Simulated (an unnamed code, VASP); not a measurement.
**HgTe in VASP and in the unnamed code**

INCAR

```
PREC     = Accurate       # precision mode
ENCUT    = 520            # plane-wave cutoff, eV
EDIFF    = 1E-6           # SCF threshold, eV
ISMEAR   = 0              # smearing method
SIGMA    = 0.15           # smearing width, eV
LREAL    = F              # projectors in reciprocal space
LASPH    = T              # aspherical terms in the spheres
NELM     = 80             # most SCF steps
ALGO     = Normal         # electronic algorithm
ISIF     = 2              # what is computed and relaxed
LWAVE    = F              # write WAVECAR
LCHARG   = F              # write CHGCAR
GGA      = PS             # functional
NBANDS   = 16             # bands
```

Contents of KPOINTS:

```
Automatic mesh
0
Gamma
  16 16 16
```

The input POSCAR:

```
HgTe
1.0
    0.0000000000      3.1744890708      3.3372833822
    3.1744890708      0.0000000000      3.3372833822
    3.1744890708      3.1744890708      0.0000000000
Hg Te
1 1
Direct
    0.0000000000      0.0000000000      0.0000000000
    0.7500000000      0.7500000000      0.7500000000
```

Input for the unnamed code:

```yaml
crystal:
  lattice:
    - [0.0, 3.1744890708, 3.3372833822]
    - [3.1744890708, 0.0, 3.3372833822]
    - [3.1744890708, 3.1744890708, 0.0]
  atoms:
    - { symbol: Hg, position: [0.0, 0.0, 0.0] }
    - { symbol: Te, position: [0.75, 0.75, 0.75] }
basis:
  ecutwfc: 420
kpoints:
  mp_grid: { grid: [16, 16, 16] }
hamiltonian:
  xc: pbesol
scf:
  occupations: { method: gaussian, width: 0.15 }
output:
  forces: true
  stress: true
  eigenvalues: true
```

Change from the starting cell: strain -0.025 along x and y, +0.025 along z, atoms carried along.

Alike in both runs: task single point; functional PBEsol; k mesh 16 × 16 × 16; occupations gaussian, width 0.15 eV; no spin polarisation.

```csv
,VASP,unnamed code
version,VASP 6.6.1,unnamed code
potentials or method,"VASP PAW PBE potentials, release 64 (Hg, Te)","scalar-relativistic, plane waves, PAW"
plane-wave cutoff (eV),520,420
valence electrons in the cell,18,36
```

|  | VASP | unnamed code | unnamed code less VASP |
| --- | --- | --- | --- |
| gap on the k mesh at the Fermi level (eV) | none | none | - |
| pressure (GPa) | 1.2 | 1.1 | -0.12 |
| traceless stress, the component that is largest in VASP (GPa) | -0.56 | -0.56 | 0.000 |

VASP's potentials were made for PBE, not for PBEsol. A gap of «none» marks a metal or a gap that the smearing closes. The functional is the same, so the differences come from potentials, cutoffs and numerics. VASP's potentials hold 18 valence electrons a cell and the unnamed code's 36, so a difference there can come from the potentials and not from the codes.

Neither program's run includes spin-orbit coupling.

How long it took:

|  | VASP | unnamed code |
| --- | --- | --- |
| wall time | not given | 19 s |
| run on | 1 core | 2 threads |
| processor | Intel Xeon Platinum 8488C (Sapphire Rapids) | Intel Xeon at 2.7 GHz |
| launch command | `mpirun -np 1 vasp_std > vasp.out` | `dft run input.yaml --threads 2 --pin off --max-ram 5120MiB --backend cpu --events-out ev --progress --plain --runs-dir out` |

Each run was timed once on a host shared with other jobs, which can slow it. A run may also have computed things that aren't shown. The unnamed code was a development build. These times show the scale of the cost.
